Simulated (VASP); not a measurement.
Input of a VASP 6.6.1 run:

File POSCAR:

```
Sn
1.0
    0.0000000000      3.2333428000      3.2333428000
    3.2333428000      0.0000000000      3.2333428000
    3.2333428000      3.2333428000      0.0000000000
Sn
2
Direct
    0.7500000000      0.7500000000      0.7500000000
    0.5000000000      0.5000000000      0.5000000000
```

Contents of INCAR.step1:

```
SYSTEM = Sn
PREC = Accurate
ENCUT = 600
EDIFF = 1E-5
ISMEAR = -1
SIGMA = 0.05
LREAL = .FALSE.
LASPH = .TRUE.
NELM = 100
ALGO = Normal
LWAVE = .TRUE.
LCHARG = .FALSE.
GGA = PE
NBANDS = 21
```

File INCAR.step2:

```
SYSTEM = Sn
PREC = Accurate
ENCUT = 600
EDIFF = 1E-6
ISMEAR = -1
SIGMA = 0.05
LREAL = .FALSE.
LASPH = .TRUE.
NELM = 100
ALGO = Normal
ISIF = 3
LWAVE = .FALSE.
LCHARG = .FALSE.
GGA = PE
LHFCALC = .TRUE.
HFSCREEN = 0.2079
PRECFOCK = Normal
IBRION = 2
NSW = 60
EDIFFG = -0.01
ISTART = 1
```

KPOINTS

```
Automatic mesh
0
G
  4 4 4
  0 0 0
```

Potentials or basis: VASP PAW PBE potentials, release 64 (Sn_d).

Run with:

```console
$ cat potpaw_PBE.64/Sn_d/POTCAR > POTCAR
$ cp INCAR.step1 INCAR
$ mpirun -np 1 vasp_std > vasp.out
$ cp INCAR.step2 INCAR
$ mpirun -np 1 vasp_std > vasp.out
```

Problem. Predict the relaxed volume.

Solution. 35.63 Å³/atom.

Problem. Predict the band gap on the k mesh.

Solution. Zero (filled and empty bands touch).

Problem. What does it give for the space group after relaxing (to 0.1 Å)?

Solution. Fd-3m (No. 227).

Problem. Estimate the relaxed cell.

Solution. a = 4.654 Å, b = 4.654 Å, c = 4.654 Å, α = 60.00°, β = 60.00°, γ = 60.00°.

Final structure:
```
Sn
1.0
     0.00000    3.29064    3.29064
     3.29064    0.00000    3.29064
     3.29064    3.29064    0.00000
Sn
2
Cartesian
  4.9360 4.9360 4.9360
  3.2906 3.2906 3.2906
```

Caveat: the k points lie up to 0.41 Å⁻¹ apart in the final cell; the PAW data sets were made with another functional, which shifts forces and pressure a little; spin-orbit coupling is left out, which moves the levels of the heavy elements. Zero-point motion and thermal expansion aren't in these numbers.

The HSE06 cell relaxation behind this (2 atoms in its input) took 2.3 h of wall time on one MPI rank of virtual AMD Turin. The host was shared with other jobs, which can slow a run.
